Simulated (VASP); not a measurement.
Here is a VASP 6.6.1 calculation.

Contents of INCAR:

```
ALGO = Normal
EDIFF = 1E-6
ENCUT = 500
GGA = PE
GGA_COMPAT = F
ISIF = 2
ISMEAR = 0
LASPH = T
LCHARG = F
LREAL = F
LWAVE = F
NBANDS = 15
NELM = 120
PREC = Accurate
SIGMA = 0.02
```

File KPOINTS:

```
k-points
0
Gamma
  6 6 6
```

Contents of POSCAR:

```
CsBr
1.0
    4.4753965231      0.0000000000      0.0000000000
    0.0000000000      4.4753965231      0.0000000000
    0.0000000000      0.0000000000      4.4753965231
Cs Br
1 1
Direct
    0.0000000000      0.0000000000      0.0000000000
    0.5000000000      0.5000000000      0.5000000000
```

Potentials or basis: VASP PAW PBE potentials, release 64 (Cs_sv, Br).

Command:

```sh
$ cat potpaw_PBE.64/Cs_sv/POTCAR potpaw_PBE.64/Br/POTCAR > POTCAR
$ mpirun -np 1 vasp_std > vasp.out
```

Q: What does it give for the band gap on the k mesh?

A: 4.04 eV, indirect (least direct gap 4.08 eV).

Q: Predict the pressure.

A: -0.6 GPa.

Caveat: spin-orbit coupling is left out, which moves the levels of the heavy elements. A k mesh can miss the band edges.

Time and hardware: the PBE single point behind this (2 atoms in its input) took 15 s (wall time) on one MPI rank of Intel Xeon 6975P-C (Granite Rapids). The host was shared, so the time is rough.
